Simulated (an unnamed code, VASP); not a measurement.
# MgSe: VASP beside the unnamed code

The input INCAR:

```
  PREC = Accurate
  ENCUT = 600
  EDIFF = 1E-6
  ISMEAR = 0
  SIGMA = 0.02
  LREAL = False
  LASPH = True
  NELM = 120
  ALGO = Normal
  ISIF = 2
  LWAVE = False
  LCHARG = True
  GGA = CA
  LELF = True
  LVHAR = True
  NBANDS = 11
  GGA_COMPAT = False
```

Contents of KPOINTS:

```
Automatic mesh
0
Gamma
  8 8 8
```

File POSCAR:

```
MgSe
1.0
    0.0000000000      2.9357681400      2.9357681400
    2.9357681400      0.0000000000      2.9357681400
    2.9357681400      2.9357681400      0.0000000000
Mg Se
1 1
Direct
    0.0000000000      0.0000000000      0.0000000000
    0.2500000000      0.2500000000      0.2500000000
```

Input for the unnamed code:

```yaml
crystal:
  lattice:
    - [0.0, 2.93576814, 2.93576814]
    - [2.93576814, 0.0, 2.93576814]
    - [2.93576814, 2.93576814, 0.0]
  atoms:
    - { symbol: Mg, position: [0.0, 0.0, 0.0] }
    - { symbol: Se, position: [0.25, 0.25, 0.25] }
basis:
  ecutwfc: 420
kpoints:
  mp_grid: { grid: [8, 8, 8] }
  band_path:
    path:
      - [[0.0, 0.0, 0.0], [-0.5, -0.5, 0.0], [-0.375, -0.375, 0.25]]
      - [[-0.375, 0.0, 0.375], [0.0, 0.0, 0.0], [0.0, 0.0, 0.5], [-0.5, -0.25, 0.25], [-0.5, -0.5, 0.0]]
    npoints: 10
hamiltonian:
  xc: lda
  pseudopotentials: { kind: paw, paw: { folder: soft_1 } }
scf:
  occupations: { method: gaussian, width: 0.02 }
  n_extra_bands: 7
output:
  forces: true
  stress: true
  eigenvalues: true
```

Alike in both runs: task single point; functional LDA; k mesh 8 × 8 × 8; occupations gaussian, width 0.02 eV; no spin polarisation.

```csv
,VASP,unnamed code
version,VASP 6.6.1,unnamed code
potentials or method,"VASP PAW LDA potentials, release 64 (Mg, Se), cutoff 600 eV","scalar-relativistic, plane waves, PAW"
valence electrons in the cell,8,26
```

The unnamed code gave:

* gap on the k mesh at the Fermi level (eV): 2.55
* least direct gap on the mesh (eV): 2.55
* pressure (GPa): 0.0

Problem. What did VASP give for the same quantities?

Solution. gap on the k mesh at the Fermi level (eV): 2.57; least direct gap on the mesh (eV): 2.57; pressure (GPa): -0.2.

LDA's correlation is that of Perdew and Zunger in VASP and of Perdew and Wang (1992) in the unnamed code. VASP's potentials hold 8 valence electrons a cell and the unnamed code's 26, so a difference there can come from the potentials and not from the codes.

How long it took:

- unnamed code: 4.4 s of wall time on 2 threads of an Intel Xeon Platinum 8259CL (Skylake/Cascade Lake), started by `dft run input.yaml --threads 2 --pin off --max-ram 5120MiB --backend cpu --events-out ev --progress --plain --runs-dir out`.

Each run was timed once on a shared host, so it is rough. A time includes anything else that the run computed. The unnamed code was a development build.
